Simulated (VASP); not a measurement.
# ZnCdO (Pmn2_1) in VASP: a series of runs

The runs below take ZnCdO through single point, with PBE.

All numbers are computed with VASP 6.6.1; they aren't measurements. Logs are shortened: lines on timing, memory, paths and dates and some standing lists are left out, and cuts for length are marked.

## Step 1: The cell of the first run

Symmetry: Pmn2_1, No. 31, orthorhombic system. The conventional cell has a = 3.161 Å, b = 5.598 Å, c = 5.440 Å, α = 90.00°, β = 90.00°, γ = 90.00°. Zn (site symmetry m) has 3 O at 1.97 to 2.00 Å within 2.6 Å. Cd (site symmetry m) has 1 O at 2.30 Å and 2 Zn at 2.91 Å within 3.0 Å. Within 2.6 Å of O (site symmetry m) lie 3 Zn at 1.97 to 2.00 Å and 1 Cd at 2.30 Å.

## Step 2: Single point, PBE

INCAR reads:

```
PREC = Accurate
ENCUT = 520
EDIFF = 1E-6
ISMEAR = 0
SIGMA = 0.1
LREAL = F
LASPH = T
NELM = 80
ALGO = Normal
ISIF = 2
LWAVE = F
LCHARG = F
GGA = PE
NBANDS = 39
```

KPOINTS reads:

```
regular mesh
0
Gamma
  12 8 8
```

POSCAR reads:

```
ZnCdO
1.0
    3.1606338724      0.0000000000      0.0000000000
    0.0000000000      5.5981187524      0.0000000000
    0.0000000000      0.0000000000      5.4399587609
Zn Cd O
2 2 2
Direct
    0.5000000000      0.6007797701      0.8948198454
    0.0000000000      0.3992202299      0.3948198454
    0.0000000000      0.0357027157      0.8457460967
    0.5000000000      0.9642972843      0.3457460967
    0.0000000000      0.4377478170      0.7595429111
    0.5000000000      0.5622521830      0.2595429111
```

Potentials or basis: VASP PAW PBE potentials, release 64 (Zn, Cd, O).

Launch:

```bash
> cat potpaw_PBE.64/Zn/POTCAR potpaw_PBE.64/Cd/POTCAR potpaw_PBE.64/O/POTCAR > POTCAR
> mpirun -np 1 vasp_std > vasp.out
```

OUTCAR:

```text
PREC = Accurate
   ENCUT = 520
   EDIFF = 1E-6
   ISMEAR = 0
   LREAL = F
   LASPH = T
   NELM = 80
   ISIF = 2
   GGA = PE

 ion  position               nearest neighbor table
   1  0.500  0.601  0.895-   5 1.97   5 1.97   6 2.00   3 2.91   3 2.91   4 3.19
   2  0.000  0.399  0.395-   6 1.97   6 1.97   5 2.00   4 2.91   4 2.91   3 3.19
   3  0.000  0.036  0.846-   5 2.30   1 2.91   1 2.91   4 3.17   4 3.17   4 3.17   4 3.17   2 3.19

   4  0.500  0.964  0.346-   6 2.30   2 2.91   2 2.91   3 3.17   3 3.17   3 3.17   3 3.17   1 3.19

   5  0.000  0.438  0.760-   1 1.97   1 1.97   2 2.00   3 2.30
   6  0.500  0.562  0.260-   2 1.97   2 1.97   1 2.00   4 2.30

  LATTYP: Found a simple orthorhombic cell.
 ALAT       =     3.1606338724
 B/A-ratio  =     1.7211606850
 C/A-ratio  =     1.7712012775

  Lattice vectors:

 A1 = (  -3.1606338724,   0.0000000000,   0.0000000000)
 A2 = (   0.0000000000,   0.0000000000,   5.4399587609)
 A3 = (   0.0000000000,   5.5981187524,   0.0000000000)

Analysis of symmetry for initial positions (statically):
=====================================================================
 Subroutine PRICEL returns:
 Original cell was already a primitive cell.

 Routine SETGRP: Setting up the symmetry group for a
 simple orthorhombic supercell.

 Subroutine GETGRP returns: Found  4 space group operations
 (whereof  2 operations were pure point group operations)
 out of a pool of  8 trial point group operations.

The static configuration has the point symmetry C_1h.
 The point group associated with its full space group is C_2v.

Analysis of symmetry for dynamics (positions and initial velocities):
=====================================================================
 Subroutine PRICEL returns:
 Original cell was already a primitive cell.

 Routine SETGRP: Setting up the symmetry group for a
 simple orthorhombic supercell.

 Subroutine GETGRP returns: Found  4 space group operations
 (whereof  2 operations were pure point group operations)
 out of a pool of  8 trial point group operations.

The dynamic configuration has the point symmetry C_1h.
 The point group associated with its full space group is C_2v.

 Subroutine INISYM returns: Found  4 space group operations
 (whereof  2 operations are pure point group operations),
 and found     1 'primitive' translations

----------------------------------------------------------------------------------------

                                     Primitive cell

  volume of cell :      96.2525

  direct lattice vectors                    reciprocal lattice vectors
     3.160633872  0.000000000  0.000000000     0.316392230  0.000000000  0.000000000
     0.000000000  5.598118752  0.000000000     0.000000000  0.178631437  0.000000000
     0.000000000  0.000000000  5.439958761     0.000000000  0.000000000  0.183824923

  length of vectors
     3.160633872  5.598118752  5.439958761     0.316392230  0.178631437  0.183824923

  position of ions in fractional coordinates (direct lattice)
     0.500000000  0.600779770  0.894819845
     0.000000000  0.399220230  0.394819845
     0.000000000  0.035702716  0.845746097
     0.500000000  0.964297284  0.345746097
     0.000000000  0.437747817  0.759542911
     0.500000000  0.562252183  0.259542911

  ion indices of the primitive-cell ions
   primitive index   ion index
                 1           1
                 2           2
                 3           3
                 4           4
                 5           5
                 6           6

----------------------------------------------------------------------------------------

 KPOINTS: regular mesh

Automatic generation of k-mesh.
 Grid dimensions read from file:
 generate k-points for:   12    8    8

 Generating k-lattice:

  Cartesian coordinates                     Fractional coordinates (reciprocal lattice)
     0.026366019  0.000000000  0.000000000     0.083333333  0.000000000  0.000000000
     0.000000000  0.022328930  0.000000000     0.000000000  0.125000000  0.000000000
     0.000000000  0.000000000  0.022978115     0.000000000  0.000000000  0.125000000

  Length of vectors
     0.026366019  0.022328930  0.022978115

  Shift w.r.t. Gamma in fractional coordinates (k-lattice)
     0.000000000  0.000000000  0.000000000

 Subroutine IBZKPT returns following result:
 ===========================================

 Found    175 irreducible k-points:

 Following reciprocal coordinates:
            Coordinates               Weight
  0.000000  0.000000  0.000000      1.000000
  0.083333  0.000000  0.000000      2.000000
  0.166667  0.000000  0.000000      2.000000
  0.250000  0.000000  0.000000      2.000000
  0.333333  0.000000  0.000000      2.000000
  0.416667  0.000000  0.000000      2.000000
[... 16 lines left out ...]
  0.083333  0.375000  0.000000      4.000000
  0.166667  0.375000  0.000000      4.000000
 [... further k-points ...]
   k-points           NKPTS =    175   k-points in BZ     NKDIM =    175   number of bands    NBANDS=     39
   number of dos      NEDOS =    301   number of ions     NIONS =      6
   total plane-waves  NPLWV =  40320
   dimension x,y,z NGX =    24 NGY =   42 NGZ =   40
   dimension x,y,z NGXF=    48 NGYF=   84 NGZF=   80
   ions per type =               2   2   2
   NGX,Y,Z   is equivalent  to a cutoff of  12.62, 12.47, 12.22 a.u.
   NGXF,Y,Z  is equivalent  to a cutoff of  25.25, 24.95, 24.45 a.u.
 SYSTEM =  unknown system
   PREC   = accura    normal or accurate (medium, high low for compatibility)
   ISTART =      0    job   : 0-new  1-cont  2-samecut
   ICHARG =      2    charge: 1-file 2-atom 10-const
   ISPIN  =      1    spin polarized calculation?
   LNONCOLLINEAR =      F non collinear calculations
   LSORBIT =      F    spin-orbit coupling
   LASPH  =      T    aspherical Exc in radial PAW
   ENCUT  =  520.0 eV  38.22 Ry    6.18 a.u.   5.88 10.41 10.11*2*pi/ulx,y,z
   NELM   =     80;   NELMIN=  2; NELMDL= -5     # of ELM steps
   EDIFF  = 0.1E-05   stopping-criterion for ELM
   LREAL  =      F    real-space projection
   EDIFFG = 0.1E-04   stopping-criterion for IOM
   NSW    =      0    number of steps for IOM
   IBRION =     -1    ionic relax: 0-MD 1-quasi-New 2-CG
   NFREE  =      0    steps in history (QN), initial steepest desc. (CG)
   ISIF   =      2    stress and relaxation
   ISYM   =      2    0-nonsym 1-usesym 2-fastsym
   POTIM  = 0.5000    time-step for ionic-motion
   TEBEG  =    0.0;   TEEND  =   0.0 temperature during run
   PSTRESS=    0.0 pullay stress
   NELECT =      60.0000    total number of electrons
   NUPDOWN=      -1.0000    fix difference up-down
   EMIN   =  10.00;   EMAX   =-10.00  energy-range for DOS
   EFERMI =   0.00;   METHOD = LEGACY
   ISMEAR =     0;   SIGMA  =   0.10  broadening in eV -4-tet -1-fermi 0-gaus
   EFERMI_NEDOS =   21; number of points for ismear=-14 and -15
   IALGO  =     38    algorithm
   IMIX   =      4    mixing-type and parameters
     AMIX     =   0.40;   BMIX     =  1.00
     AMIX_MAG =   1.60;   BMIX_MAG =  1.00
  volume/ion in A,a.u.               =      16.04       108.26
  Fermi-wavevector in a.u.,A,eV,Ry     =   1.398475  2.642734 26.609342  1.955731
  Thomas-Fermi vector in A             =   2.521629
   LORBIT       =      0    0 simple, 1 ext, 2 COOP (PROOUT), +10 PAW based schemes
   GGA     = PE    functional components
   LHFCALC =     F    Hartree Fock is set to
   AEXX    =    0.0000 exact exchange contribution
   IVDW    =     0    specifies the selected vdW correction
   LEPSILON=     F    determine dielectric tensor
   LRPA    =     F    only Hartree local field effects (RPA)
 non-spin polarized calculation
 Gauss-broadening in eV      SIGMA  =   0.10
  energy-cutoff  :      520.00
  volume of cell :       96.25
 maximum number of plane-waves:      2616
 NGX is ok and might be reduce to    24
   NGX = 11   NGY = 21   NGZ = 21

 number of electron      59.9999984 magnetization

 Free energy of the ion-electron system (eV)
  ---------------------------------------------------
  ext. energy  EPLUGINS =         0.00000000
  ---------------------------------------------------
  free energy    TOTEN  =       -18.39676427 eV

  energy without entropy =      -18.39031940  energy(sigma->0) =      -18.39354184

 E-fermi :   2.3202     XC(G=0): -10.6843

 val. band max:        2.3148716382   @ k =   0.4167   0.1250   0.0000
 cond. band min:       2.3204991248   @ k =   0.3333   0.2500   0.1250
 fundamental gap:      0.0056274867
 Fermi energy:         2.3201886862

 k-point     1 :       0.0000    0.0000    0.0000
  band No.  band energies     occupation
      1     -16.6190      2.00000
      2     -16.1343      2.00000
      3      -6.9583      2.00000
      4      -6.7517      2.00000
      5      -6.6340      2.00000
      6      -6.4970      2.00000
[... 31 lines left out ...]
     38      11.1568      0.00000
     39      13.6139      0.00000

 k-point     2 :       0.0833    0.0000    0.0000
  band No.  band energies     occupation
      1     -16.5940      2.00000
      2     -16.1253      2.00000
      3      -6.9063      2.00000
      4      -6.7184      2.00000
      5      -6.6293      2.00000
      6      -6.4846      2.00000
[... 31 lines left out ...]
     38      10.6356      0.00000
     39      12.6708      0.00000

 k-point     3 :       0.1667    0.0000    0.0000
  band No.  band energies     occupation
      1     -16.5237      2.00000
      2     -16.1015      2.00000
      3      -6.7652      2.00000
      4      -6.6529      2.00000
      5      -6.6243      2.00000
      6      -6.4883      2.00000
[... 31 lines left out ...]
     38      10.6941      0.00000
     39      11.1889      0.00000

 k-point     4 :       0.2500    0.0000    0.0000
  band No.  band energies     occupation
      1     -16.4208      2.00000
      2     -16.0740      2.00000
      3      -6.6508      2.00000
      4      -6.5936      2.00000
      5      -6.5907      2.00000
      6      -6.4618      2.00000
[... 31 lines left out ...]
     38      10.1786      0.00000
     39      10.8002      0.00000
[... 754 lines left out ...]
     38      11.5604      0.00000
     39      12.3522      0.00000

 k-point    23 :       0.0833    0.3750    0.0000
  band No.  band energies     occupation
      1     -16.5768      2.00000
      2     -16.1193      2.00000
      3      -6.9017      2.00000
      4      -6.7717      2.00000
      5      -6.6624      2.00000
      6      -6.4856      2.00000
[... 31 lines left out ...]
     38      11.6183      0.00000
     39      12.2005      0.00000

 k-point    24 :       0.1667    0.3750    0.0000
  band No.  band energies     occupation
      1     -16.5078      2.00000
      2     -16.0959      2.00000
      3      -6.7597      2.00000
      4      -6.7095      2.00000
      5      -6.6376      2.00000
      6      -6.5032      2.00000
[... 31 lines left out ...]
     38      11.2008      0.00000
     39      11.8361      0.00000

 [... further k-points ...]
[... 5 lines left out ...]
  --------------------------------------------------------------------------------------
  -------------------------------------------------------------------------------------
  Total        0.4542539      0.3638251      0.3722283      0.0000000      0.0000000      0.0000000
  in kB        7.5613147      6.0560768      6.1959528      0.0000000      0.0000000      0.0000000
  external PRESSURE =       6.6044481 kB  Pullay stress =       0.0000000 kB

 VOLUME and BASIS-vectors are now :
 -----------------------------------------------------------------------------
  energy-cutoff  :      520.00
  volume of cell :       96.25
      direct lattice vectors                 reciprocal lattice vectors
     3.160633872  0.000000000  0.000000000     0.316392230  0.000000000  0.000000000
     0.000000000  5.598118752  0.000000000     0.000000000  0.178631437  0.000000000
     0.000000000  0.000000000  5.439958761     0.000000000  0.000000000  0.183824923

 POSITION                                       TOTAL-FORCE (eV/Angst)
 -----------------------------------------------------------------------------------
      1.58032      3.36324      4.86778         0.000000      0.054254     -0.005261
      0.00000      2.23488      2.14780         0.000000     -0.054254     -0.005261
      0.00000      0.19987      4.60082         0.000000     -0.039888      0.010306
      1.58032      5.39825      1.88084         0.000000      0.039888      0.010306
      0.00000      2.45056      4.13188         0.000000     -0.002773     -0.005044
      1.58032      3.14755      1.41190         0.000000      0.002773     -0.005044
 -----------------------------------------------------------------------------------
    total drift:                                0.000000     -0.000000     -0.001072

  FREE ENERGIE OF THE ION-ELECTRON SYSTEM (eV)
  ---------------------------------------------------
  free  energy   TOTEN  =       -18.3967642744 eV

  energy  without entropy=      -18.3903193986  energy(sigma->0) =      -18.39354184
```

Run time: 14 min. Hardware: 1 thread of AMD EPYC 7R43 (Zen 3), shared host; peak memory 0.59 GiB.

What came out:

```
Free energy            : -18.3968 eV
Pressure               : 0.7 GPa
Largest force          : 0.055 eV/Å
Band gap on the k mesh : zero (band 30 reaches 2.99 eV, above the bottom of band 31 at 1.76 eV)
```

Forces on the atoms (eV/Å):
```
Zn   0.000  0.054 -0.005
Zn   0.000 -0.054 -0.005
Cd   0.000 -0.040  0.010
Cd   0.000  0.040  0.010
O    0.000 -0.003 -0.005
O    0.000  0.003 -0.005
```

Levels at points of the mesh, in eV from the Fermi level:
```tsv
k point	band 28	band 29	band 30	band 31	band 32	band 33
(0.00, 0.00, 0.00)	-2.07	-1.76	-0.82	-0.11	2.52	2.79
(0.50, 0.00, 0.00)	-3.23	-1.37	-1.37	2.51	2.51	4.18
(0.00, 0.50, 0.00)	-1.79	-1.72	-1.69	-0.14	1.18	2.73
(0.50, 0.50, 0.00)	-3.20	-1.06	-1.06	2.18	2.18	4.09
(0.00, 0.00, 0.50)	-2.90	-2.28	-2.28	2.59	2.59	4.38
(0.50, 0.00, 0.50)	-2.76	-0.58	-0.58	-0.03	-0.03	3.83
(0.00, 0.50, 0.50)	-2.21	-1.84	-1.84	0.74	0.74	6.14
(0.50, 0.50, 0.50)	-2.83	-1.24	-1.24	1.03	1.03	3.65
```

## Step 3: Single point, PBE, collinear spin, ferromagnetic start

This run uses another cell than the first one, of 16.10 Å³/atom, 1.004 times its volume.

INCAR reads:

```
SYSTEM = ZnCdO
ALGO     = Normal         ! electronic algorithm
EDIFF    = 1E-6           ! SCF threshold, eV
ENCUT    = 520            ! plane-wave cutoff, eV
GGA      = PE             ! functional
ISIF     = 2              ! what is computed and relaxed
ISMEAR   = 0              ! smearing method
ISPIN    = 2              ! spin polarisation
LASPH    = .TRUE.         ! aspherical terms in the spheres
LCHARG   = .FALSE.        ! write CHGCAR
LORBIT   = 11             ! projections on sites
LREAL    = .FALSE.        ! projectors in reciprocal space
LWAVE    = .FALSE.        ! write WAVECAR
MAGMOM   = 0 0 0 0 1 1    ! initial moments
NBANDS   = 43             ! bands
NELM     = 150            ! most SCF steps
PREC     = Accurate       ! precision mode
SIGMA    = 0.1            ! smearing width, eV
```

KPOINTS reads:

```
k-points
0
G
  6 4 4
  0 0 0
```

POSCAR reads:

```
ZnCdO
1.0
    3.1795053062      0.0000000000      0.0000000000
    0.0000000000      5.5317611845      0.0000000000
    0.0000000000      0.0000000000      5.4934902001
Zn Cd O
2 2 2
Direct
    0.5000000000      0.5938120479      0.8987352917
    0.0000000000      0.4061879521      0.3987352917
    0.0000000000      0.0335545472      0.8426253187
    0.5000000000      0.9664454528      0.3426253187
    0.0000000000      0.4386236209      0.7587482429
    0.5000000000      0.5613763791      0.2587482429
```

Potentials or basis: VASP PAW PBE potentials, release 64 (Zn, Cd, O).

Launch:

```bash
> cat potpaw_PBE.64/Zn/POTCAR potpaw_PBE.64/Cd/POTCAR potpaw_PBE.64/O/POTCAR > POTCAR
> mpirun -np 1 vasp_std > vasp.out
```

Wall time 1.8 min (1 thread of Intel Xeon 6975P-C (Granite Rapids), shared host); peak memory 0.36 GiB.

The run converged. Its results:

```yaml
Free_energy: -18.4226 eV
Pressure: 1.1 GPa
Largest_force: 0.220 eV/Å
Band_gap_on_the_k_mesh: zero (filled and empty bands overlap)
Net_moment: 0.00 μB per cell
Valence_electrons_inside_the_program's_atomic_spheres: Zn 10.79; Cd 10.28; O 4.98
```

Forces in eV/Å, atoms in the order of the input:
```
Zn   0.000  0.216 -0.042
Zn   0.000 -0.216 -0.042
Cd   0.000 -0.161  0.015
Cd   0.000  0.161  0.015
O    0.000  0.026  0.027
O    0.000 -0.026  0.027
```

Stress tensor (GPa, compression positive):
```
0.41 0.00 0.00
0.00 2.26 0.00
0.00 0.00 0.77
```

Levels at points of the mesh, in eV from the Fermi level:
Spin up:
```tsv
k point	band 26	band 27	band 28	band 29	band 30	band 31	band 32	band 33	band 34	band 35
(0.00, 0.00, 0.00)	-3.80	-2.94	-2.11	-1.81	-0.78	-0.05	2.51	2.88	4.27	6.41
(0.50, 0.00, 0.00)	-4.25	-3.28	-3.28	-1.28	-1.28	2.54	2.54	4.21	4.21	4.53
(0.00, 0.50, 0.00)	-2.84	-2.60	-1.77	-1.71	-1.62	-0.13	1.20	2.80	5.92	6.34
(0.50, 0.50, 0.00)	-4.37	-3.27	-3.27	-1.00	-1.00	2.20	2.20	4.08	4.08	4.79
(0.00, 0.00, 0.50)	-4.16	-2.93	-2.93	-2.37	-2.37	2.66	2.66	4.33	4.33	6.44
(0.50, 0.00, 0.50)	-3.76	-2.88	-2.88	-0.48	-0.48	0.00	0.00	3.91	3.91	6.38
(0.00, 0.50, 0.50)	-3.64	-2.30	-2.30	-1.75	-1.75	0.79	0.79	6.08	6.08	7.32
(0.50, 0.50, 0.50)	-3.85	-2.93	-2.93	-1.19	-1.19	1.08	1.08	3.64	3.64	4.96
```
Spin down:
| k point | band 27 | band 28 | band 29 | band 30 | band 31 | band 32 | band 33 | band 34 |
| --- | --- | --- | --- | --- | --- | --- | --- | --- |
| (0.00, 0.00, 0.00) | -2.94 | -2.11 | -1.81 | -0.78 | -0.05 | 2.51 | 2.88 | 4.27 |
| (0.50, 0.00, 0.00) | -3.28 | -3.28 | -1.28 | -1.28 | 2.54 | 2.54 | 4.21 | 4.21 |
| (0.00, 0.50, 0.00) | -2.60 | -1.77 | -1.71 | -1.62 | -0.13 | 1.20 | 2.80 | 5.92 |
| (0.50, 0.50, 0.00) | -3.27 | -3.27 | -1.00 | -1.00 | 2.20 | 2.20 | 4.08 | 4.08 |
| (0.00, 0.00, 0.50) | -2.93 | -2.93 | -2.37 | -2.37 | 2.66 | 2.66 | 4.33 | 4.33 |
| (0.50, 0.00, 0.50) | -2.88 | -2.88 | -0.48 | -0.48 | 0.00 | 0.00 | 3.91 | 3.91 |
| (0.00, 0.50, 0.50) | -2.30 | -2.30 | -1.75 | -1.75 | 0.79 | 0.79 | 6.08 | 6.08 |
| (0.50, 0.50, 0.50) | -2.93 | -2.93 | -1.19 | -1.19 | 1.08 | 1.08 | 3.64 | 3.64 |
